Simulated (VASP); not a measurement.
# Be (P6_3/mmc) in VASP: a series of runs

The runs below take Be through single point, with PBEsol.

Program: VASP 6.6.1. These are calculated values, not measurements. Logs are shortened: lines on timing, memory, paths and dates and some standing lists are left out, and cuts for length are marked.

**1. The cell of the first run**

Symmetry: P6_3/mmc, No. 194, hexagonal system. The conventional cell has a = 1.967 Å, b = 1.967 Å, c = 3.145 Å, α = 90.00°, β = 90.00°, γ = 120.00°. Be (site symmetry -6m2) has 12 Be at 1.94 to 1.97 Å within 2.6 Å.

**2. Single point, PBEsol**

File INCAR:

```
PREC = Accurate ; ENCUT = 520
EDIFF = 1E-6 ; ISMEAR = -1
SIGMA = 0.1 ; LREAL = False
LASPH = True ; NELM = 60
ALGO = Fast ; ISIF = 2
LWAVE = False ; LCHARG = True
GGA = PS ; LELF = True
LVHAR = True ; NBANDS = 9
```

File KPOINTS:

```
Automatic mesh
0
Gamma
  24 24 14
```

File POSCAR:

```
Be
1.0
    1.9668242815      0.0000000000      0.0000000000
   -0.9834121407      1.7033197925      0.0000000000
    0.0000000000      0.0000000000      3.1449118879
Be
2
Direct
    0.3333333333      0.6666666667      0.2500000000
    0.6666666667      0.3333333333      0.7500000000
```

Potentials or basis: VASP PAW PBE potentials, release 64 (Be).

Launch:

```
> cat potpaw_PBE.64/Be/POTCAR > POTCAR
> mpirun -np 1 vasp_std > vasp.out
```

OUTCAR:

```text
PREC = Accurate
   ENCUT = 520
   EDIFF = 1E-6
   ISMEAR = -1
   LREAL = False
   LASPH = True
   NELM = 60
   ISIF = 2
   GGA = PS

 ion  position               nearest neighbor table
   1  0.333  0.667  0.250-   2 1.94   2 1.94   2 1.94   2 1.94   2 1.94   2 1.94
   2  0.667  0.333  0.750-   1 1.94   1 1.94   1 1.94   1 1.94   1 1.94   1 1.94

  LATTYP: Found a hexagonal cell.
 ALAT       =     1.9668242815
 C/A-ratio  =     1.5989795924

  Lattice vectors:

 A1 = (   1.9668242815,   0.0000000000,   0.0000000000)
 A2 = (  -0.9834121407,   1.7033197925,   0.0000000000)
 A3 = (   0.0000000000,   0.0000000000,   3.1449118879)

Analysis of symmetry for initial positions (statically):
=====================================================================
 Subroutine PRICEL returns:
 Original cell was already a primitive cell.

 Routine SETGRP: Setting up the symmetry group for a
 hexagonal supercell.

 Subroutine GETGRP returns: Found 24 space group operations
 (whereof 12 operations were pure point group operations)
 out of a pool of 24 trial point group operations.

The static configuration has the point symmetry D_3d.
 The point group associated with its full space group is D_6h.

Analysis of symmetry for dynamics (positions and initial velocities):
=====================================================================
 Subroutine PRICEL returns:
 Original cell was already a primitive cell.

 Routine SETGRP: Setting up the symmetry group for a
 hexagonal supercell.

 Subroutine GETGRP returns: Found 24 space group operations
 (whereof 12 operations were pure point group operations)
 out of a pool of 24 trial point group operations.

The dynamic configuration has the point symmetry D_3d.
 The point group associated with its full space group is D_6h.

 Subroutine INISYM returns: Found 24 space group operations
 (whereof 12 operations are pure point group operations),
 and found     1 'primitive' translations

----------------------------------------------------------------------------------------

                                     Primitive cell

  volume of cell :      10.5359

  direct lattice vectors                    reciprocal lattice vectors
     1.966824282  0.000000000  0.000000000     0.508433829  0.293544408  0.000000000
    -0.983412141  1.703319793  0.000000000     0.000000000  0.587088816  0.000000000
     0.000000000  0.000000000  3.144911888     0.000000000  0.000000000  0.317973932

  length of vectors
     1.966824282  1.966824281  3.144911888     0.587088816  0.587088816  0.317973932

  position of ions in fractional coordinates (direct lattice)
     0.333333333  0.666666667  0.250000000
     0.666666667  0.333333333  0.750000000

  ion indices of the primitive-cell ions
   primitive index   ion index
                 1           1
                 2           2

----------------------------------------------------------------------------------------

 KPOINTS: Automatic mesh

Automatic generation of k-mesh.
 Grid dimensions read from file:
 generate k-points for:   24   24   14

 Generating k-lattice:

  Cartesian coordinates                     Fractional coordinates (reciprocal lattice)
     0.021184743  0.012231017  0.000000000     0.041666667 -0.000000000  0.000000000
     0.000000000  0.024462034  0.000000000     0.000000000  0.041666667  0.000000000
     0.000000000  0.000000000  0.022712424     0.000000000  0.000000000  0.071428571

  Length of vectors
     0.024462034  0.024462034  0.022712424

  Shift w.r.t. Gamma in fractional coordinates (k-lattice)
     0.000000000  0.000000000  0.000000000

 Subroutine IBZKPT returns following result:
 ===========================================

 Found    488 irreducible k-points:

 Following reciprocal coordinates:
            Coordinates               Weight
  0.000000  0.000000  0.000000      1.000000
  0.041667  0.000000  0.000000      6.000000
  0.083333  0.000000  0.000000      6.000000
  0.125000 -0.000000  0.000000      6.000000
  0.166667  0.000000  0.000000      6.000000
  0.208333  0.000000  0.000000      6.000000
[... 16 lines left out ...]
  0.416667  0.041667  0.000000     12.000000
  0.458333  0.041667  0.000000     12.000000
 [... further k-points ...]
   k-points           NKPTS =    488   k-points in BZ     NKDIM =    488   number of bands    NBANDS=      9
   number of dos      NEDOS =    301   number of ions     NIONS =      2
   total plane-waves  NPLWV =   6144
   dimension x,y,z NGX =    16 NGY =   16 NGZ =   24
   dimension x,y,z NGXF=    32 NGYF=   32 NGZF=   48
   ions per type =               2
   NGX,Y,Z   is equivalent  to a cutoff of  13.52, 13.52, 12.69 a.u.
   NGXF,Y,Z  is equivalent  to a cutoff of  27.05, 27.05, 25.37 a.u.
 SYSTEM =  unknown system
   PREC   = accura    normal or accurate (medium, high low for compatibility)
   ISTART =      0    job   : 0-new  1-cont  2-samecut
   ICHARG =      2    charge: 1-file 2-atom 10-const
   ISPIN  =      1    spin polarized calculation?
   LNONCOLLINEAR =      F non collinear calculations
   LSORBIT =      F    spin-orbit coupling
   LASPH  =      T    aspherical Exc in radial PAW
   ENCUT  =  520.0 eV  38.22 Ry    6.18 a.u.   3.66  3.66  5.85*2*pi/ulx,y,z
   NELM   =     60;   NELMIN=  2; NELMDL= -5     # of ELM steps
   EDIFF  = 0.1E-05   stopping-criterion for ELM
   LREAL  =      F    real-space projection
   EDIFFG = 0.1E-04   stopping-criterion for IOM
   NSW    =      0    number of steps for IOM
   IBRION =     -1    ionic relax: 0-MD 1-quasi-New 2-CG
   NFREE  =      0    steps in history (QN), initial steepest desc. (CG)
   ISIF   =      2    stress and relaxation
   ISYM   =      2    0-nonsym 1-usesym 2-fastsym
   POTIM  = 0.5000    time-step for ionic-motion
   TEBEG  =    0.0;   TEEND  =   0.0 temperature during run
   PSTRESS=    0.0 pullay stress
   NELECT =       4.0000    total number of electrons
   NUPDOWN=      -1.0000    fix difference up-down
   EMIN   =  10.00;   EMAX   =-10.00  energy-range for DOS
   EFERMI =   0.00;   METHOD = LEGACY
   ISMEAR =    -1;   SIGMA  =   0.10  broadening in eV -4-tet -1-fermi 0-gaus
   EFERMI_NEDOS =   21; number of points for ismear=-14 and -15
   IALGO  =     68    algorithm
   IMIX   =      4    mixing-type and parameters
     AMIX     =   0.40;   BMIX     =  1.00
     AMIX_MAG =   1.60;   BMIX_MAG =  1.00
  volume/ion in A,a.u.               =       5.27        35.55
  Fermi-wavevector in a.u.,A,eV,Ry     =   1.185418  2.240115 19.119113  1.405215
  Thomas-Fermi vector in A             =   2.321612
   LORBIT       =      0    0 simple, 1 ext, 2 COOP (PROOUT), +10 PAW based schemes
   GGA     = PS    functional components
   LHFCALC =     F    Hartree Fock is set to
   AEXX    =    0.0000 exact exchange contribution
   IVDW    =     0    specifies the selected vdW correction
   LEPSILON=     F    determine dielectric tensor
   LRPA    =     F    only Hartree local field effects (RPA)
 non-spin polarized calculation
 RMM-DIIS sequential band-by-band and
  energy-cutoff  :      520.00
  volume of cell :       10.54
 maximum number of plane-waves:       300
 NGX is ok and might be reduce to    16

 number of electron       4.0000000 magnetization

 Free energy of the ion-electron system (eV)
  ---------------------------------------------------
  ext. energy  EPLUGINS =         0.00000000
  ---------------------------------------------------
  free energy    TOTEN  =        -6.83972687 eV

  energy without entropy =       -6.83504007  energy(sigma->0) =       -6.83738347

 E-fermi :  10.8162     XC(G=0): -12.0243

 val. band max:       10.8125427008   @ k =   0.3333   0.0417   0.0000
 cond. band min:      10.8310641958   @ k =   0.2500   0.2083   0.0714
 fundamental gap:      0.0185214950
 Fermi energy:        10.8161670505

 k-point     1 :       0.0000    0.0000    0.0000
  band No.  band energies     occupation
      1      -2.7357      2.00000
      2       4.4925      2.00000
      3      13.4398      0.00000
      4      33.1219      0.00000
      5      33.1219      0.00000
      6      36.7718      0.00000
      7      36.7718      0.00000
      8      39.1983      0.00000
      9      45.9339      0.00000

 k-point     2 :       0.0417    0.0000    0.0000
  band No.  band energies     occupation
      1      -2.6803      2.00000
      2       4.5801      2.00000
      3      13.4303      0.00000
      4      32.5197      0.00000
      5      32.5972      0.00000
      6      36.8258      0.00000
      7      37.1129      0.00000
      8      39.0934      0.00000
      9      44.9971      0.00000

 k-point     3 :       0.0833    0.0000    0.0000
  band No.  band energies     occupation
      1      -2.5139      2.00000
      2       4.8428      2.00000
      3      13.4001      0.00000
      4      30.9679      0.00000
      5      31.4719      0.00000
      6      36.9581      0.00000
      7      37.6278      0.00000
      8      38.7284      0.00000
      9      43.0923      0.00000

 k-point     4 :       0.1250   -0.0000    0.0000
  band No.  band energies     occupation
      1      -2.2358      2.00000
      2       5.2804      2.00000
      3      13.3431      0.00000
      4      28.9269      0.00000
      5      30.2019      0.00000
      6      37.0872      0.00000
      7      37.7908      0.00000
      8      37.9497      0.00000
      9      40.8348      0.00000

 k-point     5 :       0.1667    0.0000    0.0000
  band No.  band energies     occupation
      1      -1.8450      2.00000
      2       5.8921      2.00000
      3      13.2427      0.00000
      4      26.7491      0.00000
      5      28.9571      0.00000
      6      36.5573      0.00000
      7      36.8353      0.00000
      8      37.5291      0.00000
      9      38.8970      0.00000

 k-point     6 :       0.2083    0.0000    0.0000
  band No.  band energies     occupation
      1      -1.3407      2.00000
      2       6.6769      2.00000
      3      13.0631      0.00000
      4      24.6665      0.00000
      5      27.8049      0.00000
      6      34.5213      0.00000
      7      35.2229      0.00000
      8      36.9975      0.00000
      9      38.4021      0.00000
[... 169 lines left out ...]
 k-point    21 :       0.3333    0.0417    0.0000
  band No.  band energies     occupation
      1       1.3490      2.00000
      2      10.8125      1.01812
      3      10.8644      0.76321
      4      20.1372      0.00000
      5      24.2414      0.00000
      6      25.6267      0.00000
      7      28.9092      0.00000
      8      34.8052      0.00000
      9      40.2191      0.00000

 k-point    22 :       0.3750    0.0417    0.0000
  band No.  band energies     occupation
      1       2.3191      2.00000
      2       9.6849      1.99998
      3      12.3188      0.00000
      4      20.0144      0.00000
      5      23.1941      0.00000
      6      23.4734      0.00000
      7      27.6307      0.00000
      8      34.4127      0.00000
      9      39.8062      0.00000

 k-point    23 :       0.4167    0.0417    0.0000
  band No.  band energies     occupation
      1       3.3054      2.00000
      2       8.4834      2.00000
      3      13.9101      0.00000
      4      20.2281      0.00000
      5      20.9730      0.00000
      6      22.7533      0.00000
      7      26.7504      0.00000
      8      34.1441      0.00000
      9      39.6677      0.00000

 k-point    24 :       0.4583    0.0417    0.0000
  band No.  band energies     occupation
      1       4.0831      2.00000
      2       7.5757      2.00000
      3      15.3173      0.00000
      4      19.2477      0.00000
      5      20.5527      0.00000
      6      22.1956      0.00000
      7      26.3078      0.00000
      8      34.0080      0.00000
      9      39.4106      0.00000

 [... further k-points ...]

------------------------ aborting loop because EDIFF is reached ----------------------------------------

  FORCE on cell =-STRESS in cart. coord.  units (eV):
  Direction    XX          YY          ZZ          XY          YZ          ZX
  --------------------------------------------------------------------------------------
  -------------------------------------------------------------------------------------
  Total        6.2918999      6.2918999      6.2991468      0.0000000      0.0000000     -0.0000000
  in kB      956.8021622    956.8021621    957.9042017      0.0000000      0.0000000     -0.0000000
  external PRESSURE =     957.1695087 kB  Pullay stress =       0.0000000 kB

 VOLUME and BASIS-vectors are now :
 -----------------------------------------------------------------------------
  energy-cutoff  :      520.00
  volume of cell :       10.54
      direct lattice vectors                 reciprocal lattice vectors
     1.966824282  0.000000000  0.000000000     0.508433829  0.293544408  0.000000000
    -0.983412141  1.703319793  0.000000000     0.000000000  0.587088816  0.000000000
     0.000000000  0.000000000  3.144911888     0.000000000  0.000000000  0.317973932

 POSITION                                       TOTAL-FORCE (eV/Angst)
 -----------------------------------------------------------------------------------
     -0.00000      1.13555      0.78623        -0.000000      0.000000      0.000000
      0.98341      0.56777      2.35868         0.000000     -0.000000      0.000000
 -----------------------------------------------------------------------------------
    total drift:                                0.000000     -0.000000      0.000000

  FREE ENERGIE OF THE ION-ELECTRON SYSTEM (eV)
  ---------------------------------------------------
  free  energy   TOTEN  =        -6.8397268696 eV

  energy  without entropy=       -6.8350400746  energy(sigma->0) =       -6.83738347
```

Run time: 43 s. Hardware: 1 thread of Oxide Virtual Turin-like, shared host; peak memory 0.11 GiB.

What came out:

- Free energy: -6.8397 eV
- Pressure: 95.7 GPa
- Band gap on the k mesh: zero (bands 2 and 3 overlap by 2.58 eV)

Levels at points of the mesh, in eV from the Fermi level:
```
           k point  band 1  band 2  band 3  band 4  band 5  band 6  band 7
(0.00, 0.00, 0.00)  -13.55   -6.32    2.62   22.31   22.31   25.96   25.96
(0.50, 0.00, 0.00)   -6.66   -3.43    4.71    8.06    9.84   13.02   13.79
(0.00, 0.00, 0.50)  -11.20  -11.20   14.04   14.04   24.54   24.54   24.54
(0.50, 0.00, 0.50)   -4.99   -4.99    3.24    3.24   16.46   16.46   20.70
```

Caveat: the cell stands under pressure; the PAW data sets were made with another functional, which shifts forces and pressure a little.

(Part 1 of 2 ends here.)

The gap in the log of VASP goes by the Fermi energy; the results here count the filled bands.